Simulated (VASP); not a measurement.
Runs of VASP 6.6.1 on CsBr. The structure is that of space group F-43m (No. 216), or close to it. The cells are those of the table. 

| cell | k mesh | smearing | gap on the mesh (eV) | pressure (GPa) |
| --- | --- | --- | --- | --- |
| a = 5.776 Å, angles 60.0°, 2 atoms | 6 × 6 × 6 | gaussian 0.02 eV | (b) | -0.4 |
| a = 5.525 Å, angles 60.0°, 2 atoms | 4 × 4 × 4 | gaussian 0.05 eV | (a) | 0.8 |
| a = 5.513 Å, angles 60.0°, 2 atoms | 4 × 4 × 4 | gaussian 0.05 eV | (c) | 0.9 |
| a = 5.449 Å, angles 60.0°, 2 atoms | 6 × 6 × 6 | gaussian 0.02 eV | 4.19 | 1.3 |
| a = 5.669 Å, angles 60.0°, 2 atoms | 4 × 4 × 4 | gaussian 0.05 eV | 4.10 | 0.0 |

Alike in all rows: task single point; level PBEsol; potentials or basis VASP PAW PBE potentials, release 64 (Cs_sv, Br); no spin polarisation; cutoff (eV) 500.

Problem. Fill in the values left out.

Solution. (a) 4.16; (b) 4.04; (c) 4.17.

Caveats: the PAW data sets were made with another functional, which shifts forces and pressure a little; spin-orbit coupling is left out, which moves the levels of the heavy elements.

A k mesh can miss the band edges, and the runs leave out spin-orbit coupling on Br, Cs.

Timing: 5 timed runs behind this (PBEsol single point; inputs of 2 atoms) needed 13 to 26 s of wall time each (median 15 s), on one MPI rank of AMD EPYC 7R13 (Zen 3). Launch command: `mpirun -np 1 vasp_std > vasp.out`. The hosts were shared with other jobs, which can slow a run.
